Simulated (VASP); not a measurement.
Here is a VASP 6.6.1 calculation.

The input INCAR:

```
PREC     = Accurate       # precision mode
ENCUT    = 520            # plane-wave cutoff, eV
EDIFF    = 1E-6           # SCF threshold, eV
ISMEAR   = 0              # smearing method
SIGMA    = 0.1            # smearing width, eV
LREAL    = False          # projectors in reciprocal space
LASPH    = True           # aspherical terms in the spheres
NELM     = 60             # most SCF steps
ALGO     = Normal         # electronic algorithm
ISIF     = 2              # what is computed and relaxed
LWAVE    = False          # write WAVECAR
LCHARG   = False          # write CHGCAR
LDIPOL   = True         
IDIPOL   = 3            
DIPOL    = 0.5 0.5 0.495
GGA      = PS             # functional
NBANDS   = 22             # bands
ISYM     = 0
```

The input KPOINTS:

```
Automatic mesh
0
Gamma
  12 12 1
  0.5 0.5 0
```

POSCAR

```
Al8H
1.0
    2.8362844922      0.0000000000      0.0000000000
   -1.4181422461      2.4562944226      0.0000000000
    0.0000000000      0.0000000000     35.3137615421
Al H
8 1
Direct
    0.3333333333      0.6666666667      0.2406993656
    0.0000000000      0.0000000000      0.3066945262
    0.6666666667      0.3333333333      0.3726896867
    0.0000000000      0.0000000000      0.4386848473
    0.3345586233      0.6654413767      0.5045946440
    0.0016820796     -0.0016820796      0.5712777797
    0.6677928910      0.3322071090      0.6367771481
    0.0068504639     -0.0068504639      0.7125350474
    0.3364253202      0.6635746798      0.6723101610
```

Potentials or basis: VASP PAW PBE potentials, release 64 (Al, H).

Launch:

```sh
$ cat potpaw_PBE.64/Al/POTCAR potpaw_PBE.64/H/POTCAR > POTCAR
$ mpirun -np 1 vasp_std > vasp.out
```

Problem. Predict the band gap on the k mesh.

Solution. Zero (an odd number of electrons rules out a gap without spin polarisation).

Problem. Estimate the largest force.

Solution. 0.050 eV/Å.

Forces on the atoms (eV/Å):
```
Al   0.000  0.000 -0.024
Al   0.000  0.000  0.001
Al   0.000  0.000 -0.020
Al   0.003 -0.002  0.050
Al  -0.002  0.001  0.011
Al  -0.002  0.001 -0.004
Al   0.007 -0.004  0.005
Al  -0.005  0.003 -0.019
H   -0.001  0.001  0.000
```

Caveat: the PAW data sets were made with another functional, which shifts forces and pressure a little.

The PBEsol single point behind this (9 atoms in its input) took 24 min on one MPI rank of Intel Xeon 6975P-C (Granite Rapids). The host was shared with other jobs, which can slow a run.
